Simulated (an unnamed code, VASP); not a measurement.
TiO2: VASP beside the unnamed code

```
Ti O
1.0
    -1.89961    1.89961    4.84851
     1.89961   -1.89961    4.84851
     1.89961    1.89961   -4.84851
Ti O
2 4
Direct
  0.00000 0.00000 0.00000
  0.75000 0.25000 0.50000
  0.20649 0.20649 0.00000
  0.95649 0.45649 0.50000
  0.54351 0.04351 0.50000
  0.79351 0.79351 0.00000
```

Alike in both runs: task single point; functional PBE; k mesh 10 × 10 × 10; occupations gaussian, width 0.02 eV; no spin polarisation.

```csv
,VASP,unnamed code
version,VASP 6.6.1,unnamed code
potentials or method,"VASP PAW PBE potentials, release 64 (Ti_sv, O)","scalar-relativistic, plane waves, PAW"
plane-wave cutoff (eV),520,420
valence electrons in the cell,48,48
```

```tsv
	VASP	unnamed code	unnamed code less VASP
gap on the k mesh at the Fermi level (eV)	2.11	2.13	+0.023
least direct gap on the mesh (eV)	2.41	2.43	+0.022
```

Run times:

- unnamed code: 12 s of wall time on 2 threads of an Intel Xeon at 2.7 GHz, started by `dft run input.yaml --threads 2 --pin off --max-ram 5120MiB --backend cpu --events-out ev --progress --plain --runs-dir out`.

Each run was timed once on a shared host, so it is rough. A run may also have computed things that aren't shown. The unnamed code was a development build. These times show the scale of the cost.
